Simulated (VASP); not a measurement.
## InSe: relaxation of shape and atoms at fixed volume with PBE+D3(BJ)

The system is InSe.

```xyz
4
Lattice="1.8815 1.0863 7.6504 -1.8815 1.0863 7.6504 0.0000 -2.1726 7.6504" Properties=species:S:1:pos:R:3 pbc="T T T"
In    0.0000    0.0000   -0.0381
In    0.0000    0.0000    2.5989
Se    0.0000    0.0000   13.9363
Se    0.0000    0.0000   19.2151
```

```json
{
 "Program": "VASP 6.6.1",
 "Task": "relaxation of shape and atoms at fixed volume",
 "Functional": "PBE",
 "Dispersion": "D3(BJ)",
 "Potentials or basis": "VASP PAW PBE potentials, release 64 (In_d, Se)",
 "Cutoff": "600 eV",
 "k mesh": "12 × 12 × 12",
 "Occupations": "gaussian, width 0.05 eV",
 "Spin": "no spin polarisation",
 "Dipole correction": "no",
 "Further INCAR settings": "ALGO = Normal; EDIFF = 1e-07; IBRION = 2; EDIFFG = -0.01; NSW = 60; ISIF = 4"
}
```

| Property | Result |
| --- | --- |
| Energy gained by relaxing | 4.1 meV/atom |
| Ionic steps | 9 |
| Pressure after relaxing | 12.1 GPa |
| Largest force after relaxing | 0.006 eV/Å |
| Band gap on the k mesh | 0.68 eV (least direct gap 1.12 eV) |
| Dispersion energy per atom | -0.381 eV |

Forces in eV/Å, atoms in the order of the input:
```
In   0.000  0.000 -0.006
In   0.000  0.000  0.005
Se   0.000  0.000 -0.004
Se   0.000  0.000  0.004
```

Step by step:
```
step  energy change (eV)  largest force (eV/Å)  pressure (GPa)  volume (Å³)
   1              0.0000                0.4210           13.18        93.82
   2             -0.0125                0.1671           12.39        93.82
   3             -0.0126                0.2004           12.33        93.82
   4             -0.0163                0.0097           12.01        93.82
   5             -0.0164                0.0225           12.04        93.82
   6             -0.0164                0.0111           12.05        93.82
   7             -0.0165                0.0161           12.07        93.82
   8             -0.0165                0.0116           12.05        93.82
   9             -0.0165                0.0057           12.06        93.82
```

Final structure:
```xyz
4
Lattice="1.8754 1.0828 7.7003 -1.8754 1.0828 7.7003 0.0000 -2.1655 7.7003" Properties=species:S:1:pos:R:3 pbc="T T T"
In    0.0000    0.0000   23.0685
In    0.0000    0.0000    2.6111
Se    0.0000    0.0000   13.9925
Se    0.0000    0.0000   19.3736
```

Levels at points of the mesh, in eV from the valence-band top:
| k point | band 16 | band 17 | band 18 | band 19 | band 20 | band 21 | band 22 | band 23 |
| --- | --- | --- | --- | --- | --- | --- | --- | --- |
| (0.00, 0.00, 0.00) | -1.49 | -1.49 | -0.89 | -0.89 | 2.82 | 3.13 | 4.41 | 4.86 |
| (0.50, 0.00, 0.00) | -3.36 | -2.87 | -2.03 | -1.90 | 0.68 | 2.52 | 3.69 | 4.28 |
| (0.50, 0.50, 0.00) | -3.41 | -3.03 | -1.84 | -1.76 | 0.76 | 2.40 | 2.84 | 3.52 |
| (0.50, 0.50, 0.50) | -1.56 | -0.80 | -0.80 | -0.13 | 0.99 | 3.14 | 4.62 | 4.62 |

It took 2.4 h on 1 thread of Oxide Virtual Turin-like Processor, on a shared host, peak memory 0.89 GiB.

Caveat: spin-orbit coupling is left out, which moves the levels of the heavy elements. A hybrid or GW would open this gap; PBE tends to underestimate it.
